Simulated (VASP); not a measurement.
# Zn2SiN2 (P6/mmm) in VASP: a series of runs

Zn2SiN2 is run at these levels: PBE; tasks: relaxation of cell and atoms.

Everything below comes from runs of VASP 6.6.1. Logs are shortened: lines on timing, memory, paths and dates and some standing lists are left out, and cuts for length are marked.

## 1. The cell of the first run

Symmetry: P6/mmm, No. 191, hexagonal system. Conventional cell: a = 4.105 Å, b = 4.105 Å, c = 4.804 Å, α = 90.00°, β = 90.00°, γ = 120.00°. Within 3.1 Å of Zn (site symmetry -6m2) lie 3 Si at 2.37 Å and 3 Zn at 2.37 Å and 2 N at 2.40 Å. Within 3.1 Å of Si (site symmetry 6/mmm) lie 6 Zn at 2.37 Å. N (site symmetry -6m2) has 3 N at 2.37 Å and 2 Zn at 2.40 Å within 3.1 Å.

The cell was generated, and may not be a known phase.

## 2. Relaxation of cell and atoms, PBE

INCAR reads:

```
SYSTEM = Zn2SiN2
PREC = Accurate ; ENCUT = 600
EDIFF = 1E-7 ; ISMEAR = 0
SIGMA = 0.1 ; LREAL = .False.
LASPH = .True. ; NELM = 120
ALGO = Normal ; ISIF = 3
LWAVE = .False. ; LCHARG = .False.
GGA = PE ; IBRION = 2
NSW = 90 ; EDIFFG = -0.04
GGA_COMPAT = .False. ; NELMIN = 4
```

KPOINTS reads:

```
Automatic mesh
0
Gamma
  6 6 4
  0 0 0
```

POSCAR reads:

```
Zn2SiN2
1.0
    4.1052108200      0.0000000000      0.0000000000
   -2.0526054100      3.5552168600      0.0000000000
    0.0000000000      0.0000000000      4.8041709500
Zn Si N
2 1 2
Direct
    0.3333333300      0.6666666700      0.5000000000
    0.6666666700      0.3333333300      0.5000000000
    0.0000000000      0.0000000000      0.5000000000
    0.3333333300      0.6666666700      0.0000000000
    0.6666666700      0.3333333300      0.0000000000
```

Potentials or basis: VASP PAW PBE potentials, release 64 (Zn, Si, N).

Command:

```bash
> cat potpaw_PBE.64/Zn/POTCAR potpaw_PBE.64/Si/POTCAR potpaw_PBE.64/N/POTCAR > POTCAR
> mpirun -np 1 vasp_std > vasp.out
```

OUTCAR:

```text
SYSTEM = Zn2SiN2
   PREC = Accurate
   ENCUT = 600
   EDIFF = 1E-7
   ISMEAR = 0
   LREAL = .False.
   LASPH = .True.
   NELM = 120
   ISIF = 3
   GGA = PE
   IBRION = 2
   NSW = 90
   EDIFFG = -0.04
   NELMIN = 4

 ion  position               nearest neighbor table
   1  0.333  0.667  0.500-   3 2.37   2 2.37   2 2.37   3 2.37   3 2.37   2 2.37   4 2.40   4 2.40

   2  0.667  0.333  0.500-   3 2.37   1 2.37   1 2.37   3 2.37   3 2.37   1 2.37   5 2.40   5 2.40

   3  0.000  0.000  0.500-   1 2.37   2 2.37   2 2.37   1 2.37   2 2.37   1 2.37
   4  0.333  0.667  0.000-   1 2.40   1 2.40
   5  0.667  0.333  0.000-   2 2.40   2 2.40

  LATTYP: Found a hexagonal cell.
 ALAT       =     4.1052108200
 C/A-ratio  =     1.1702616895

  Lattice vectors:

 A1 = (   4.1052108200,   0.0000000000,   0.0000000000)
 A2 = (  -2.0526054100,   3.5552168600,   0.0000000000)
 A3 = (   0.0000000000,   0.0000000000,   4.8041709500)

Analysis of symmetry for initial positions (statically):
=====================================================================
 Subroutine PRICEL returns:
 Original cell was already a primitive cell.

 Routine SETGRP: Setting up the symmetry group for a
 hexagonal supercell.

 Subroutine GETGRP returns: Found 24 space group operations
 (whereof 24 operations were pure point group operations)
 out of a pool of 24 trial point group operations.

The static configuration has the point symmetry D_6h.

Analysis of symmetry for dynamics (positions and initial velocities):
=====================================================================
 Subroutine PRICEL returns:
 Original cell was already a primitive cell.

 Routine SETGRP: Setting up the symmetry group for a
 hexagonal supercell.

 Subroutine GETGRP returns: Found 24 space group operations
 (whereof 24 operations were pure point group operations)
 out of a pool of 24 trial point group operations.

The dynamic configuration has the point symmetry D_6h.

 Subroutine INISYM returns: Found 24 space group operations
 (whereof 24 operations are pure point group operations),
 and found     1 'primitive' translations

----------------------------------------------------------------------------------------

                                     Primitive cell

  volume of cell :      70.1165

  direct lattice vectors                    reciprocal lattice vectors
     4.105210820  0.000000000  0.000000000     0.243592849  0.140638397  0.000000000
    -2.052605410  3.555216860  0.000000000     0.000000000  0.281276794  0.000000000
     0.000000000  0.000000000  4.804170950     0.000000000  0.000000000  0.208152460

  length of vectors
     4.105210820  4.105210822  4.804170950     0.281276794  0.281276794  0.208152460

  position of ions in fractional coordinates (direct lattice)
     0.333333330  0.666666670  0.500000000
     0.666666670  0.333333330  0.500000000
     0.000000000  0.000000000  0.500000000
     0.333333330  0.666666670  0.000000000
     0.666666670  0.333333330  0.000000000

  ion indices of the primitive-cell ions
   primitive index   ion index
                 1           1
                 2           2
                 3           3
                 4           4
                 5           5

----------------------------------------------------------------------------------------

 KPOINTS: Automatic mesh

Automatic generation of k-mesh.
 Grid dimensions read from file:
 generate k-points for:    6    6    4

 Generating k-lattice:

  Cartesian coordinates                     Fractional coordinates (reciprocal lattice)
     0.040598808  0.023439733  0.000000000     0.166666667 -0.000000000  0.000000000
     0.000000000  0.046879466  0.000000000     0.000000000  0.166666667  0.000000000
     0.000000000  0.000000000  0.052038115     0.000000000  0.000000000  0.250000000

  Length of vectors
     0.046879466  0.046879466  0.052038115

  Shift w.r.t. Gamma in fractional coordinates (k-lattice)
     0.000000000  0.000000000  0.000000000

 Subroutine IBZKPT returns following result:
 ===========================================

 Found     21 irreducible k-points:

 Following reciprocal coordinates:
            Coordinates               Weight
  0.000000  0.000000  0.000000      1.000000
  0.166667 -0.000000  0.000000      6.000000
  0.333333 -0.000000  0.000000      6.000000
  0.500000 -0.000000  0.000000      3.000000
  0.166667  0.166667  0.000000      6.000000
  0.333333  0.166667  0.000000     12.000000
[... 13 lines left out ...]
  0.333333  0.166667  0.500000     12.000000
  0.333333  0.333333  0.500000      2.000000
   k-points           NKPTS =     21   k-points in BZ     NKDIM =     21   number of bands    NBANDS=     23
   number of dos      NEDOS =    301   number of ions     NIONS =      5
   total plane-waves  NPLWV =  51840
   dimension x,y,z NGX =    36 NGY =   36 NGZ =   40
   dimension x,y,z NGXF=    72 NGYF=   72 NGZF=   80
   ions per type =               2   1   2
   NGX,Y,Z   is equivalent  to a cutoff of  14.58, 14.58, 13.84 a.u.
   NGXF,Y,Z  is equivalent  to a cutoff of  29.16, 29.16, 27.68 a.u.
 SYSTEM =  Zn2SiN2
   PREC   = accura    normal or accurate (medium, high low for compatibility)
   ISTART =      0    job   : 0-new  1-cont  2-samecut
   ICHARG =      2    charge: 1-file 2-atom 10-const
   ISPIN  =      1    spin polarized calculation?
   LNONCOLLINEAR =      F non collinear calculations
   LSORBIT =      F    spin-orbit coupling
   LASPH  =      T    aspherical Exc in radial PAW
   ENCUT  =  600.0 eV  44.10 Ry    6.64 a.u.   8.20  8.20  9.60*2*pi/ulx,y,z
   NELM   =    120;   NELMIN=  4; NELMDL= -5     # of ELM steps
   EDIFF  = 0.1E-06   stopping-criterion for ELM
   LREAL  =      F    real-space projection
   EDIFFG = -.4E-01   stopping-criterion for IOM
   NSW    =     90    number of steps for IOM
   IBRION =      2    ionic relax: 0-MD 1-quasi-New 2-CG
   NFREE  =      1    steps in history (QN), initial steepest desc. (CG)
   ISIF   =      3    stress and relaxation
   ISYM   =      2    0-nonsym 1-usesym 2-fastsym
   POTIM  = 0.5000    time-step for ionic-motion
   TEBEG  =    0.0;   TEEND  =   0.0 temperature during run
   PSTRESS=    0.0 pullay stress
   NELECT =      38.0000    total number of electrons
   NUPDOWN=      -1.0000    fix difference up-down
   EMIN   =  10.00;   EMAX   =-10.00  energy-range for DOS
   EFERMI =   0.00;   METHOD = LEGACY
   ISMEAR =     0;   SIGMA  =   0.10  broadening in eV -4-tet -1-fermi 0-gaus
   EFERMI_NEDOS =   21; number of points for ismear=-14 and -15
   IALGO  =     38    algorithm
   IMIX   =      4    mixing-type and parameters
     AMIX     =   0.40;   BMIX     =  1.00
     AMIX_MAG =   1.60;   BMIX_MAG =  1.00
  volume/ion in A,a.u.               =      14.02        94.63
  Fermi-wavevector in a.u.,A,eV,Ry     =   1.334738  2.522289 24.239126  1.781526
  Thomas-Fermi vector in A             =   2.463496
   LORBIT       =      0    0 simple, 1 ext, 2 COOP (PROOUT), +10 PAW based schemes
   GGA     = PE    functional components
   LHFCALC =     F    Hartree Fock is set to
   AEXX    =    0.0000 exact exchange contribution
   IVDW    =     0    specifies the selected vdW correction
   LEPSILON=     F    determine dielectric tensor
   LRPA    =     F    only Hartree local field effects (RPA)
 conjugate gradient relaxation of ions
 non-spin polarized calculation
 Gauss-broadening in eV      SIGMA  =   0.10
  energy-cutoff  :      600.00
  volume of cell :       70.12
 maximum number of plane-waves:      2360
 NGX is ok and might be reduce to    36

--------------------------------------- Ionic step        1  -------------------------------------------

 number of electron      38.0000001 magnetization

 Free energy of the ion-electron system (eV)
  ---------------------------------------------------
  ext. energy  EPLUGINS =         0.00000000
  ---------------------------------------------------
  free energy    TOTEN  =       -14.95718246 eV

  energy without entropy =      -14.94563645  energy(sigma->0) =      -14.95140945

------------------------ aborting loop because EDIFF is reached ----------------------------------------

  FORCE on cell =-STRESS in cart. coord.  units (eV):
  Direction    XX          YY          ZZ          XY          YZ          ZX
  --------------------------------------------------------------------------------------
  -------------------------------------------------------------------------------------
  Total        4.8827632      4.8827632     -7.1723034      0.0000000      0.0000000      0.0000000
  in kB      111.5722600    111.5722601   -163.8887784      0.0000000      0.0000000      0.0000000
  external PRESSURE =      19.7519139 kB  Pullay stress =       0.0000000 kB
[... 98 lines left out ...]
  FREE ENERGIE OF THE ION-ELECTRON SYSTEM (eV)
  ---------------------------------------------------
  free  energy   TOTEN  =       -16.2226251168 eV

  energy  without entropy=      -16.1932358342  energy(sigma->0) =      -16.20793048

[... ionic steps 4 to 9 ...]

--------------------------------------- Ionic step       10  -------------------------------------------

 number of electron      38.0000022 magnetization

------------------------ aborting loop because EDIFF is reached ----------------------------------------

  FORCE on cell =-STRESS in cart. coord.  units (eV):
  Direction    XX          YY          ZZ          XY          YZ          ZX
  --------------------------------------------------------------------------------------
  -------------------------------------------------------------------------------------
  Total        0.4170569      0.4170569     -1.3637715      0.0000000     -0.0000000     -0.0000000
  in kB        8.7929644      8.7929645    -28.7528948      0.0000000     -0.0000000     -0.0000000
  external PRESSURE =      -3.7223220 kB  Pullay stress =       0.0000000 kB
[... 63 lines left out ...]
  energy  without entropy=      -17.0094336095  energy(sigma->0) =      -17.01570011

--------------------------------------- Ionic step       12  -------------------------------------------

 number of electron      37.9999982 magnetization

 Free energy of the ion-electron system (eV)
  ---------------------------------------------------
  ext. energy  EPLUGINS =         0.00000000
  ---------------------------------------------------
  free energy    TOTEN  =       -17.02348811 eV

  energy without entropy =      -17.01187314  energy(sigma->0) =      -17.01768063

 E-fermi :   2.6938     XC(G=0): -10.2130

 val. band max:        2.6937112623   @ k =   0.5000  -0.0000   0.2500
 cond. band min:       2.7580025596   @ k =   0.3333   0.1667   0.2500
 fundamental gap:      0.0642912973
 Fermi energy:         2.6937964678

 k-point     1 :       0.0000    0.0000    0.0000
  band No.  band energies     occupation
      1     -12.3668      2.00000
      2     -11.2441      2.00000
      3      -6.0109      2.00000
      4      -4.6322      2.00000
      5      -4.6322      2.00000
      6      -4.5928      2.00000
[... 567 lines left out ...]
  FREE ENERGIE OF THE ION-ELECTRON SYSTEM (eV)
  ---------------------------------------------------
  free  energy   TOTEN  =       -17.0234881094 eV

  energy  without entropy=      -17.0118731415  energy(sigma->0) =      -17.01768063

 reached required accuracy - stopping structural energy minimisation
```

It took 16 min on 1 thread of Intel Xeon 8259CL, shared host; peak memory 0.25 GiB.

Results:

```yaml
Free_energy: -17.0235 eV
Relaxed_volume: 15.41 Å³/atom
Relaxed_cell: a = 4.971 Å, b = 4.971 Å, c = 3.600 Å, α = 90.00°, β = 90.00°, γ = 120.00°
Space_group_after_relaxing_to_0.1_Å: P6/mmm (No. 191)
Energy_gained_by_relaxing: 413.3 meV/atom
Ionic_steps: 12
Pressure_after_relaxing: 0.0 GPa
Band_gap_on_the_k_mesh: zero (bands 19 and 20 overlap by 0.88 eV)
```

The path:
| step | energy change (eV) | largest force (eV/Å) | pressure (GPa) | volume (Å³) |
| --- | --- | --- | --- | --- |
| 1 | 0.0000 | 0.0000 | 1.98 | 70.12 |
| 2 | -0.7357 | 0.0000 | -3.37 | 71.56 |
| 3 | -1.2654 | 0.0000 | -4.56 | 72.37 |
| 4 | -1.5977 | 0.0000 | 14.88 | 71.29 |
| 5 | -1.7221 | 0.0000 | -2.61 | 72.42 |
| 6 | -1.9990 | 0.0000 | 3.20 | 72.06 |
| 7 | -1.9903 | 0.0000 | 5.75 | 71.90 |
| 8 | -2.0003 | 0.0000 | 4.68 | 71.97 |
| 9 | -2.0240 | 0.0000 | -3.59 | 79.25 |
| 10 | -2.0552 | 0.0000 | -0.37 | 75.99 |
| 11 | -2.0648 | 0.0000 | 0.19 | 77.42 |
| 12 | -2.0663 | 0.0000 | 0.02 | 77.05 |

Final structure:
```
Zn Si N
1.0
     4.97125    0.00000    0.00000
    -2.48562    4.30523    0.00000
     0.00000    0.00000    3.59992
Zn Si N
2 1 2
Cartesian
  0.0000 2.8702 1.8000
  2.4856 1.4351 1.8000
  0.0000 0.0000 1.8000
  0.0000 2.8702 0.0000
  2.4856 1.4351 0.0000
```

Caveat: a cell axis changed by over 15 % at a fixed basis, so the end point is rough.

## 3. Relaxation of cell and atoms, PBE

This run uses another cell than the first one, of 15.57 Å³/atom.

INCAR is that of step 2.

KPOINTS reads:

```
Automatic mesh
0
Gamma
  6 6 6
  0 0 0
```

POSCAR reads:

```
Zn2SiN2
1.0
    5.0126661610      0.0000000000      0.0000000000
   -2.5063330805      4.3410962361      0.0000000000
    0.0000000000      0.0000000000      3.5783423632
Zn Si N
2 1 2
Direct
    0.3333333333      0.6666666667      0.5000000000
    0.6666666667      0.3333333333      0.5000000000
    0.0000000000      0.0000000000      0.5000000000
    0.3333333333      0.6666666667      0.0000000000
    0.6666666667      0.3333333333      0.0000000000
```

Potentials or basis: VASP PAW PBE potentials, release 64 (Zn, Si, N).

Command:

```bash
> cat potpaw_PBE.64/Zn/POTCAR potpaw_PBE.64/Si/POTCAR potpaw_PBE.64/N/POTCAR > POTCAR
> mpirun -np 1 vasp_std > vasp.out
```

Wall time 7.6 min (1 thread of Intel Xeon 8259CL, shared host); peak memory 0.25 GiB.

The run converged. Its results:

| Item | Value |
| --- | --- |
| Free energy | -17.0688 eV |
| Relaxed volume | 15.93 Å³/atom |
| Relaxed cell | a = 5.080 Å, b = 5.080 Å, c = 3.564 Å, α = 90.00°, β = 90.00°, γ = 120.00° |
| Space group after relaxing (to 0.1 Å) | P6/mmm (No. 191) |
| Energy gained by relaxing | 1.2 meV/atom |
| Ionic steps | 5 |
| Pressure after relaxing | -0.1 GPa |
| Band gap on the k mesh | zero (bands 19 and 20 overlap by 0.73 eV) |

Stress tensor (GPa, compression positive):
```
-0.05  0.00  0.00
 0.00 -0.05  0.00
 0.00  0.00 -0.25
```

The path:
```
step  energy change (eV)  largest force (eV/Å)  pressure (GPa)  volume (Å³)
   1              0.0000                0.0000            0.30        77.87
   2             -0.0030                0.0000            0.59        78.19
   3             -0.0036                0.0000            0.79        78.39
   4             -0.0053                0.0000            0.38        78.96
   5             -0.0058                0.0000           -0.12        79.67
```

Final structure:
```
Zn Si N
1.0
     5.08038    0.00000    0.00000
    -2.54019    4.39974    0.00000
     0.00000    0.00000    3.56440
Zn Si N
2 1 2
Direct
  0.33333 0.66667 0.50000
  0.66667 0.33333 0.50000
  0.00000 0.00000 0.50000
  0.33333 0.66667 0.00000
  0.66667 0.33333 0.00000
```

Levels at points of the mesh, in eV from the Fermi level:
```tsv
k point	band 16	band 17	band 18	band 19	band 20	band 21	band 22	band 23
(0.00, 0.00, 0.00)	-3.10	-2.92	-2.07	-2.07	1.45	1.45	1.71	3.16
(0.50, 0.00, 0.00)	-3.20	-2.03	-1.63	-0.53	-0.03	0.98	2.59	2.97
(0.00, 0.00, 0.50)	-1.11	-1.11	-0.99	0.07	0.07	0.08	0.08	2.11
(0.50, 0.00, 0.50)	-2.18	-1.43	-1.26	-0.02	0.54	0.68	1.79	4.93
```

The gap in the log of VASP goes by the Fermi energy; the results here count the filled bands.